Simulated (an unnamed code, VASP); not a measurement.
## One calculation of SnGe3Se4, two programs

```
Sn Ge Se
1.0
     2.06397    1.19163   13.48178
    -2.06397    1.19163   13.48178
     0.00000   -2.38327   13.48178
Sn Ge Se
1 3 4
Cartesian
  0.0000 0.0000 20.2227
  0.0000 0.0000 30.3340
  0.0000 0.0000 0.0000
  0.0000 0.0000 10.1113
  0.0000 0.0000 15.1670
  0.0000 0.0000 25.2783
  0.0000 0.0000 35.3897
  0.0000 0.0000 5.0557
```

Alike in both runs: task single point; functional PBE; k mesh 6 × 6 × 6; occupations gaussian, width 0.1 eV; no spin polarisation.

```csv
,VASP,unnamed code
version,VASP 6.6.1,unnamed code
potentials or method,"VASP PAW PBE potentials, release 64 (Sn_d, Ge_d, Se)","scalar-relativistic, plane waves, PAW"
plane-wave cutoff (eV),520,420
valence electrons in the cell,80,120
```

```csv
,VASP,unnamed code,unnamed code less VASP
gap on the k mesh at the Fermi level (eV),0.10,0.10,-0.001
least direct gap on the mesh (eV),0.10,0.10,-0.001
pressure (GPa),-1.7,-1.7,+0.03
"traceless stress, the component that is largest in VASP (GPa)",-0.07,-0.07,0.000
rms of the force components (eV/Å),0.206,0.206,0.0000
```

Atom by atom the forces differ by 0.000 eV/Å (rms over components). VASP's potentials hold 80 valence electrons a cell and the unnamed code's 120, so a difference there can come from the potentials and not from the codes.

How long it took:

- unnamed code: 11 s of wall time on 1 thread of an Intel Xeon 6975P-C (Granite Rapids), started by `dft run input.yaml --threads 1 --pin off --max-ram 2560MiB --backend cpu --events-out ev --progress --plain --runs-dir out`.

Each run was timed once on a host shared with other jobs, which can slow it. A run may also have computed things that aren't shown. The unnamed code was a development build.
